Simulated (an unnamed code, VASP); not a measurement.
## W in VASP and in the unnamed code

File INCAR:

```
PREC = Accurate
ENCUT = 520
EDIFF = 1E-6
ISMEAR = -1
SIGMA = 0.1
LREAL = False
LASPH = True
NELM = 100
ALGO = Normal
ISIF = 2
LWAVE = False
LCHARG = True
LELF = True
LVHAR = True
NBANDS = 13
```

The input KPOINTS:

```
regular mesh
0
Gamma
  11 11 11
```

File POSCAR:

```
W
1.0
   -1.5676867250      1.5676867250      1.5676867250
    1.5676867250     -1.5676867250      1.5676867250
    1.5676867250      1.5676867250     -1.5676867250
W
1
Direct
    0.0000000000      0.0000000000      0.0000000000
```

Input for the unnamed code:

```yaml
crystal:
  lattice:
    - [-1.567686725, 1.567686725, 1.567686725]
    - [1.567686725, -1.567686725, 1.567686725]
    - [1.567686725, 1.567686725, -1.567686725]
  atoms:
    - { symbol: W, position: [0.0, 0.0, 0.0] }
hamiltonian:
  xc: lda
  pseudopotentials:
    kind: paw
    paw:
      W: "pseudopotentials/W.paw"
basis:
  ecutwfc: 420
  fft_grid_basis: typed
kpoints:
  mp_grid: { grid: [11, 11, 11], shift: [0, 0, 0] }
magnetization:
  spin_polarized: false
scf:
  occupations: { method: fermi_dirac, width: 0.1 }
  lower_state_search: "off"
output:
  stress: true
  write_density: true
  write_potential: true
  elf: true
  volumetric_format: npy
```

Alike in both runs: task single point; functional LDA; k mesh 11 × 11 × 11; occupations fermi-dirac, width 0.1 eV; no spin polarisation.

|  | VASP | unnamed code |
| --- | --- | --- |
| version | VASP 6.6.1 | unnamed code |
| potentials or method | VASP PAW LDA potentials, release 64 (W_sv), cutoff 520 eV | plane waves (420 eV) with PAW, scalar-relativistic |
| valence electrons in the cell | 14 | 14 |

VASP gave:

```
pressure (GPa) : 2.2
```

Task: Which values does the unnamed code return?

Result: Pressure (GPa): 0.2.

LDA's correlation is that of Perdew and Zunger in VASP and of Perdew and Wang (1992) in the unnamed code.

Spin-orbit coupling is off throughout.

Run times:

|  | VASP | unnamed code |
| --- | --- | --- |
| wall time | not given | 0.51 s |
| run on | 1 core | 2 threads |
| processor | Intel Xeon 6975P-C (Granite Rapids) | Arm Neoverse V2 |
| launch command | `mpirun -np 1 vasp_std > vasp.out` | `dft run input.yaml --threads 2 --pin off --max-ram 5120MiB --backend cpu --events-out ev --progress --plain --runs-dir out` |

Each time is that of a single run on a shared host, so it is rough. A time includes anything else that the run computed. The unnamed code was a development build. These times show the scale of the cost.
